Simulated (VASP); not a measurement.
Input of a VASP 6.6.1 run:

INCAR

```
PREC = Accurate
ENCUT = 600
EDIFF = 1E-8
ISMEAR = -1
SIGMA = 0.05
LREAL = F
LASPH = T
NELM = 80
ALGO = Normal
ISIF = 3
LWAVE = F
LCHARG = T
GGA = PS
IBRION = 6
NFREE = 2
POTIM = 0.015
NSW = 1
```

The input KPOINTS:

```
regular mesh
0
Gamma
  6 6 6
```

POSCAR

```
InPd
1.0
    3.2718847800      0.0000000000      0.0000000000
    0.0000000000      3.2718847800      0.0000000000
    0.0000000000      0.0000000000      3.2718847800
In Pd
1 1
Direct
    0.0000000000      0.0000000000      0.0000000000
    0.5000000000      0.5000000000      0.5000000000
```

Potentials or basis: VASP PAW PBE potentials, release 64 (In_d, Pd).

Run with:

```bash
$ cat potpaw_PBE.64/In_d/POTCAR potpaw_PBE.64/Pd/POTCAR > POTCAR
$ mpirun -np 1 vasp_std > vasp.out
```

Q: What does it give for the elastic constants C11, C12, C44?

A: 153, 107, 28 GPa.

Q: Predict the Voigt bulk modulus.

A: 123 GPa.

Q: Predict the highest phonon frequency at Γ, LO-TO splitting left out.

A: 137 cm⁻¹.

Phonon frequencies in cm⁻¹ (negative: imaginary):
```
              q point        frequencies
(0.000, 0.000, 0.000)  0 0 0 137 137 137
```

On the elastic constants: the cell is under a tension of 2.6 GPa (a pressure of −2.6 GPa), the mean of the first three numbers on the first "in kB" line of OUTCAR. With IBRION = 6, VASP's tables follow a convention in which the nine constants of the upper-left block (C11, C12, …, C33) lack the cell's pressure, while stability, moduli and sound speeds follow from the slopes of stress against strain, which include it. So 2.6 GPa was taken from those nine, and the others, such as C44, are unchanged. That makes C11 153 GPa in place of 156, and the Voigt bulk modulus 123 GPa in place of 125.

Caveat: the cell is under stress, which shifts elastic constants; the PAW data sets were made with another functional, which shifts forces and pressure a little.

Cost: the PBEsol elastic-constant run behind this (2 atoms in its input) took 6.9 min (wall time) on one MPI rank of AMD EPYC 7R13 (Zen 3). The host was shared with other jobs.
